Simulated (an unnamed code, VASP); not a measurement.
**Two plane-wave programs on Pt**

```
CELL_PARAMETERS angstrom
2.75661 0.19862 -0.11960
-1.20630 2.05291 -0.03072
-0.41323 -0.36115 10.78688
ATOMIC_POSITIONS crystal
Pt 0.63543 0.26803 0.38004
Pt 0.69818 0.38347 0.87112
Pt 0.36715 0.69932 0.10766
Pt 0.29923 0.64918 0.64118
```

Alike in both runs: task single point; functional LDA; k mesh 12 × 12 × 4; occupations gaussian, width 0.15 eV; no spin polarisation.

```csv
,VASP,unnamed code
version,VASP 6.6.1,unnamed code
potentials or method,"VASP PAW LDA potentials, release 64 (Pt)","scalar-relativistic, plane waves, PAW"
plane-wave cutoff (eV),500,800
valence electrons in the cell,40,72
```

|  | VASP | unnamed code | unnamed code less VASP |
| --- | --- | --- | --- |
| gap on the k mesh at the Fermi level (eV) | none | none | - |
| pressure (GPa) | 12.6 | 12.2 | -0.44 |
| traceless stress, the component that is largest in VASP (GPa) | 37.18 | 37.16 | -0.028 |
| rms of the force components (eV/Å) | 0.190 | 0.182 | -0.0078 |

LDA's correlation is that of Perdew and Zunger in VASP and of Perdew and Wang (1992) in the unnamed code. Atom by atom the forces differ by 0.008 eV/Å (rms over components). A gap of «none» marks a metal or a gap that the smearing closes. VASP's potentials hold 40 valence electrons a cell and the unnamed code's 72, so a difference there can come from the potentials and not from the codes.

Spin-orbit coupling is off throughout.

How long it took:

|  | VASP | unnamed code |
| --- | --- | --- |
| wall time | not given | 82 s |
| run on | 1 core | 2 threads |
| processor | virtual AMD Turin | Intel Xeon Platinum 8259CL (Skylake/Cascade Lake) |
| launch command | `mpirun -np 1 vasp_std > vasp.out` | `dft run input.yaml --threads 2 --pin off --max-ram 5120MiB --backend cpu --events-out ev --progress --plain --runs-dir out` |

Each time is that of a single run on a shared host, so it is rough. A time includes anything else that the run computed. The unnamed code was a development build.
